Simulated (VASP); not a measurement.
Si, 2 atoms in the cell. The structure is cubic, space group Fd-3m (No. 227). The conventional cell has a = 5.470 Å, b = 5.470 Å, c = 5.470 Å, α = 90.00°, β = 90.00°, γ = 90.00°. Si (site symmetry -43m) has 4 Si at 2.37 Å within 3.1 Å. 

| Quantity | Value |
| --- | --- |
| Program | VASP 6.6.1 |
| Task | single point |
| Functional | PBE |
| Potentials or basis | VASP PAW PBE potentials, release 64 (Si) |
| Cutoff | 400 eV |
| k mesh | 8 × 8 × 8 |
| Occupations | gaussian, width 0.02 eV |
| Spin | no spin polarisation |
| Dipole correction | no |
| k mesh for the DOS | 12 × 12 × 12 |
| Occupations for the DOS | tetrahedron |
| Further INCAR settings | ALGO = Normal; EDIFF = 1e-06; NBANDS = 11 |

Potentials or basis: VASP PAW PBE potentials, release 64 (Si).

The run is started by

```sh
$ cat potpaw_PBE.64/Si/POTCAR > POTCAR
$ cp INCAR.step1 INCAR
$ cp KPOINTS.step1 KPOINTS
$ mpirun -np 1 vasp_std > vasp.out
$ cp INCAR.step2 INCAR
$ cp KPOINTS.step2 KPOINTS
$ mpirun -np 1 vasp_std > vasp.out
```

Hardware: 1 thread of Intel Xeon 8481C (shared host).

Estimate the wall time of this run.

Wall time 24 s on 1 thread of Intel Xeon 8481C, on a shared host, peak memory 0.15 GiB. Counts: k points 72.
